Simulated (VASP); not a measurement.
# Si4W2S in VASP: relaxation of the atoms with PBE

Aim: the relaxation of the atoms of Si4W2S with PBE.

Everything below comes from runs of VASP 6.6.1. Logs are shortened: lines on timing, memory, paths and dates and some standing lists are left out, and cuts for length are marked.

**1. The cell of the first run**

The cell holds a slab with vacuum, 7 atoms: a = 3.229 Å, b = 3.229 Å, c = 21.937 Å, α = 90.00°, β = 90.00°, γ = 90.00°.

**2. Relaxation of the atoms, PBE**

INCAR

```
PREC = Accurate
ENCUT = 450
EDIFF = 1E-7
ISMEAR = 0
SIGMA = 0.1
LREAL = False
LASPH = True
NELM = 120
ALGO = Normal
ISIF = 2
LWAVE = False
LCHARG = False
LDIPOL = True
IDIPOL = 3
DIPOL = 0.5 0.5 0.360
GGA = PE
IBRION = 2
NSW = 36
EDIFFG = -0.025
GGA_COMPAT = False
NELMIN = 4
NELMDL = -8
KPAR = 4
```

KPOINTS

```
regular mesh
0
Gamma
  8 8 1
```

POSCAR

```
Si4W2S
1.0
    3.2292919641      0.0000000000      0.0000000000
    0.0000000000      3.2292919641      0.0000000000
    0.0000000000      0.0000000000     21.9372962701
Si W S
4 2 1
Selective dynamics
Direct
    0.0000000000      0.0000000000      0.1823378757  F F F
    0.0000000000      0.0000000000      0.3009901010  F F F
    0.5000000000      0.5000000000      0.3590107505  F F F
    0.5000000000      0.5000000000      0.4757786074  F F F
    0.5000000000      0.5000000000      0.2416639884  F F F
    0.0000000000      0.0000000000      0.4178382287  F F F
    0.8750000000      1.0000000000      0.5411474887  F F T
```

Potentials or basis: VASP PAW PBE potentials, release 64 (Si, W_sv, S).

The run is started by

```console
$ cat potpaw_PBE.64/Si/POTCAR potpaw_PBE.64/W_sv/POTCAR potpaw_PBE.64/S/POTCAR > POTCAR
$ mpirun -np 4 vasp_std > vasp.out
```

OUTCAR:

```text
PREC = Accurate
   ENCUT = 450
   EDIFF = 1E-7
   ISMEAR = 0
   LREAL = False
   LASPH = True
   NELM = 120
   ISIF = 2
   GGA = PE
   IBRION = 2
   NSW = 36
   EDIFFG = -0.025
   NELMIN = 4
   NELMDL = -8

 ion  position               nearest neighbor table
   1  0.000  0.000  0.182-   2 2.60   5 2.63   5 2.63   5 2.63   5 2.63
   2  0.000  0.000  0.301-   6 2.56   1 2.60   3 2.61   3 2.61   3 2.61   3 2.61   5 2.63   5 2.63
                             5 2.63   5 2.63
   3  0.500  0.500  0.359-   4 2.56   5 2.57   2 2.61   2 2.61   2 2.61   2 2.61   6 2.62   6 2.62
                             6 2.62   6 2.62
   4  0.500  0.500  0.476-   7 2.48   7 2.48   3 2.56   6 2.61   6 2.61   6 2.61   6 2.61   7 2.96
                             7 2.96
   5  0.500  0.500  0.242-   3 2.57   2 2.63   2 2.63   2 2.63   2 2.63   1 2.63   1 2.63   1 2.63
                             1 2.63
   6  0.000  0.000  0.418-   2 2.56   4 2.61   4 2.61   4 2.61   4 2.61   3 2.62   3 2.62   3 2.62
                             3 2.62   7 2.74
   7  0.875  0.000  0.541-   4 2.48   4 2.48   6 2.74   4 2.96   4 2.96

  LATTYP: Found a simple tetragonal cell.
 ALAT       =     3.2292919641
 C/A-ratio  =     6.7932217074

  Lattice vectors:

 A1 = (   3.2292919641,   0.0000000000,   0.0000000000)
 A2 = (   0.0000000000,   3.2292919641,   0.0000000000)
 A3 = (   0.0000000000,   0.0000000000,  21.9372962701)

Analysis of symmetry for initial positions (statically):
=====================================================================
 Subroutine PRICEL returns:
 Original cell was already a primitive cell.

 Routine SETGRP: Setting up the symmetry group for a
 simple tetragonal supercell.

 Subroutine GETGRP returns: Found  2 space group operations
 (whereof  2 operations were pure point group operations)
 out of a pool of 16 trial point group operations.

The static configuration has the point symmetry C_1h.

Analysis of symmetry for dynamics (positions and initial velocities):
=====================================================================
 Subroutine PRICEL returns:
 Original cell was already a primitive cell.

 Routine SETGRP: Setting up the symmetry group for a
 simple tetragonal supercell.

 Subroutine GETGRP returns: Found  2 space group operations
 (whereof  2 operations were pure point group operations)
 out of a pool of 16 trial point group operations.

The dynamic configuration has the point symmetry C_1h.

Analysis of constrained symmetry for selective dynamics:
=====================================================================
 Subroutine PRICEL returns:
 Original cell was already a primitive cell.

 Routine SETGRP: Setting up the symmetry group for a
 simple tetragonal supercell.

 Subroutine GETGRP returns: Found  2 space group operations
 (whereof  2 operations were pure point group operations)
 out of a pool of 16 trial point group operations.

The constrained configuration has the point symmetry C_1h.

 Subroutine INISYM returns: Found  2 space group operations
 (whereof  2 operations are pure point group operations),
 and found     1 'primitive' translations

----------------------------------------------------------------------------------------

                                     Primitive cell

  volume of cell :     228.7693

  direct lattice vectors                    reciprocal lattice vectors
     3.229291964  0.000000000  0.000000000     0.309665404  0.000000000  0.000000000
     0.000000000  3.229291964  0.000000000     0.000000000  0.309665404  0.000000000
     0.000000000  0.000000000 21.937296270     0.000000000  0.000000000  0.045584469

  length of vectors
     3.229291964  3.229291964 21.937296270     0.309665404  0.309665404  0.045584469

  position of ions in fractional coordinates (direct lattice)
     0.000000000  0.000000000  0.182337876
     0.000000000  0.000000000  0.300990101
     0.500000000  0.500000000  0.359010750
     0.500000000  0.500000000  0.475778607
     0.500000000  0.500000000  0.241663988
     0.000000000  0.000000000  0.417838229
     0.875000000  0.000000000  0.541147489

  ion indices of the primitive-cell ions
   primitive index   ion index
                 1           1
                 2           2
                 3           3
                 4           4
                 5           5
                 6           6
                 7           7

----------------------------------------------------------------------------------------

 KPOINTS: regular mesh

Automatic generation of k-mesh.
 Grid dimensions read from file:
 generate k-points for:    8    8    1

 Generating k-lattice:

  Cartesian coordinates                     Fractional coordinates (reciprocal lattice)
     0.038708175  0.000000000  0.000000000     0.125000000  0.000000000  0.000000000
     0.000000000  0.038708175  0.000000000     0.000000000  0.125000000  0.000000000
     0.000000000  0.000000000  0.045584469     0.000000000  0.000000000  1.000000000

  Length of vectors
     0.038708175  0.038708175  0.045584469

  Shift w.r.t. Gamma in fractional coordinates (k-lattice)
     0.000000000  0.000000000  0.000000000

 Subroutine IBZKPT returns following result:
 ===========================================

 Found     25 irreducible k-points:

 Following reciprocal coordinates:
            Coordinates               Weight
  0.000000  0.000000  0.000000      1.000000
  0.125000  0.000000  0.000000      2.000000
  0.000000  0.125000  0.000000      2.000000
  0.250000  0.000000  0.000000      2.000000
  0.000000  0.250000  0.000000      2.000000
  0.375000  0.000000  0.000000      2.000000
[... 16 lines left out ...]
  0.500000  0.375000  0.000000      2.000000
 -0.375000  0.500000  0.000000      2.000000
   k-points           NKPTS =     25   k-points in BZ     NKDIM =     25   number of bands    NBANDS=     30
   number of dos      NEDOS =    301   number of ions     NIONS =      7
   total plane-waves  NPLWV =  92160
   dimension x,y,z NGX =    24 NGY =   24 NGZ =  160
   dimension x,y,z NGXF=    48 NGYF=   48 NGZF=  320
   ions per type =               4   2   1
   NGX,Y,Z   is equivalent  to a cutoff of  12.36, 12.36, 12.13 a.u.
   NGXF,Y,Z  is equivalent  to a cutoff of  24.71, 24.71, 24.25 a.u.
 SYSTEM =  unknown system
   PREC   = accura    normal or accurate (medium, high low for compatibility)
   ISTART =      0    job   : 0-new  1-cont  2-samecut
   ICHARG =      2    charge: 1-file 2-atom 10-const
   ISPIN  =      1    spin polarized calculation?
   LNONCOLLINEAR =      F non collinear calculations
   LSORBIT =      F    spin-orbit coupling
   LASPH  =      T    aspherical Exc in radial PAW
   ENCUT  =  450.0 eV  33.07 Ry    5.75 a.u.   5.59  5.59 37.94*2*pi/ulx,y,z
   NELM   =    120;   NELMIN=  4; NELMDL= -8     # of ELM steps
   EDIFF  = 0.1E-06   stopping-criterion for ELM
   LREAL  =      F    real-space projection
   EDIFFG = -.3E-01   stopping-criterion for IOM
   NSW    =     36    number of steps for IOM
   IBRION =      2    ionic relax: 0-MD 1-quasi-New 2-CG
   NFREE  =      1    steps in history (QN), initial steepest desc. (CG)
   ISIF   =      2    stress and relaxation
   ISYM   =      2    0-nonsym 1-usesym 2-fastsym
   POTIM  = 0.5000    time-step for ionic-motion
   TEBEG  =    0.0;   TEEND  =   0.0 temperature during run
   PSTRESS=    0.0 pullay stress
   NELECT =      50.0000    total number of electrons
   NUPDOWN=      -1.0000    fix difference up-down
   EMIN   =  10.00;   EMAX   =-10.00  energy-range for DOS
   EFERMI =   0.00;   METHOD = LEGACY
   ISMEAR =     0;   SIGMA  =   0.10  broadening in eV -4-tet -1-fermi 0-gaus
   EFERMI_NEDOS =   21; number of points for ismear=-14 and -15
   IALGO  =     38    algorithm
   IMIX   =      4    mixing-type and parameters
     AMIX     =   0.40;   BMIX     =  1.00
     AMIX_MAG =   1.60;   BMIX_MAG =  1.00
  volume/ion in A,a.u.               =      32.68       220.54
  Fermi-wavevector in a.u.,A,eV,Ry     =   0.986126  1.863507 13.230901  0.972444
  Thomas-Fermi vector in A             =   2.117483
   LORBIT       =      0    0 simple, 1 ext, 2 COOP (PROOUT), +10 PAW based schemes
   GGA     = PE    functional components
   LHFCALC =     F    Hartree Fock is set to
   AEXX    =    0.0000 exact exchange contribution
   IVDW    =     0    specifies the selected vdW correction
   LEPSILON=     F    determine dielectric tensor
   LRPA    =     F    only Hartree local field effects (RPA)
 conjugate gradient relaxation of ions
 non-spin polarized calculation
 Gauss-broadening in eV      SIGMA  =   0.10
  energy-cutoff  :      450.00
  volume of cell :      228.77
 maximum number of plane-waves:      4989
 NGX is ok and might be reduce to    24
   NGX = 11   NGY = 11   NGZ = 75

 dipolmoment           0.000000      0.000000     -0.010976 electrons x Angstroem

--------------------------------------- Ionic step        1  -------------------------------------------

 number of electron      49.9999995 magnetization

 Free energy of the ion-electron system (eV)
  ---------------------------------------------------
  ext. energy  EPLUGINS =         0.00000000
  ---------------------------------------------------
  free energy    TOTEN  =       -51.52656560 eV

  energy without entropy =      -51.51097484  energy(sigma->0) =      -51.51877022

------------------------ aborting loop because EDIFF is reached ----------------------------------------

  FORCE on cell =-STRESS in cart. coord.  units (eV):
  Direction    XX          YY          ZZ          XY          YZ          ZX
  --------------------------------------------------------------------------------------
  -------------------------------------------------------------------------------------
  Total       -0.2575086     -2.1605562     -1.5923017      0.0000000      0.0000000     -0.0027153
  in kB       -1.8034521    -15.1313763    -11.1516264      0.0000000      0.0000000     -0.0190166
  external PRESSURE =      -9.3621516 kB  Pullay stress =       0.0000000 kB
[... 69 lines left out ...]
--------------------------------------- Ionic step        3  -------------------------------------------

 number of electron      49.9999998 magnetization

 dipolmoment           0.000000      0.000000      0.022552 electrons x Angstroem

 Free energy of the ion-electron system (eV)
  ---------------------------------------------------
  ext. energy  EPLUGINS =         0.00000000
  ---------------------------------------------------
  free energy    TOTEN  =       -51.68449170 eV

  energy without entropy =      -51.66880413  energy(sigma->0) =      -51.67664791

 E-fermi :   1.9378     XC(G=0):  -5.9848

 val. band max:        1.9319577609   @ k =   0.0000   0.1250   0.0000
 cond. band min:       1.9449202220   @ k =  -0.1250   0.5000   0.0000
 fundamental gap:      0.0129624611
 Fermi energy:         1.9377946128

 k-point     1 :       0.0000    0.0000    0.0000
  band No.  band energies     occupation
      1     -71.7895      2.00000
      2     -71.7105      2.00000
      3     -36.1289      2.00000
      4     -36.0190      2.00000
      5     -35.9649      2.00000
      6     -35.9626      2.00000
[... 781 lines left out ...]
     29       4.7597      0.00000
     30       4.9219      0.00000

 [... further k-points ...]

------------------------ aborting loop because EDIFF is reached ----------------------------------------

 vacuum level on the upper side and lower side of the slab       (xc-potential included)         0.183        -0.199

  FORCE on cell =-STRESS in cart. coord.  units (eV):
  Direction    XX          YY          ZZ          XY          YZ          ZX
  --------------------------------------------------------------------------------------
  -------------------------------------------------------------------------------------
  Total        0.4101624     -1.9433211      2.1981823      0.0000000      0.0000000      0.0228091
  in kB        2.8725575    -13.6099783     15.3948890      0.0000000      0.0000000      0.1597425
  external PRESSURE =       1.5524894 kB  Pullay stress =       0.0000000 kB
[... 22 lines left out ...]
  FREE ENERGIE OF THE ION-ELECTRON SYSTEM (eV)
  ---------------------------------------------------
  free  energy   TOTEN  =       -51.6844916994 eV

  energy  without entropy=      -51.6688041253  energy(sigma->0) =      -51.67664791

 reached required accuracy - stopping structural energy minimisation

 vacuum level on the upper side and lower side of the slab         6.899         6.507
```

It took 3.8 min on 4 MPI ranks of Intel Xeon Platinum 8259CL at 2.50GHz (Skylake/Cascade Lake), shared host; peak memory 0.38 GiB.

Results:

```yaml
Free_energy: -51.6845 eV
Energy_gained_by_relaxing: 22.6 meV/atom
Ionic_steps: 3
Band_gap_on_the_k_mesh: zero (bands 25 and 26 overlap by 1.48 eV)
```

The path:
| step | energy change (eV) | largest force on free atoms (eV/Å) | pressure (GPa) |
| --- | --- | --- | --- |
| 1 | 0.0000 | 1.6164 | -0.94 |
| 2 | -0.1039 | 1.0202 | -0.52 |
| 3 | -0.1579 | 0.0125 | 0.16 |

Final structure:
```xyz
7
Lattice="3.2293 0.0000 0.0000 0.0000 3.2293 0.0000 0.0000 0.0000 21.9373" Properties=species:S:1:pos:R:3 pbc="T T T"
Si    0.0000    0.0000    4.0000
Si    0.0000    0.0000    6.6029
Si    1.6146    1.6146    7.8757
Si    1.6146    1.6146   10.4373
W     1.6146    1.6146    5.3015
W     0.0000    0.0000    9.1662
S     2.8256    0.0000   11.6931
```

Caveat: spin-orbit coupling is left out, which moves the levels of the heavy elements.
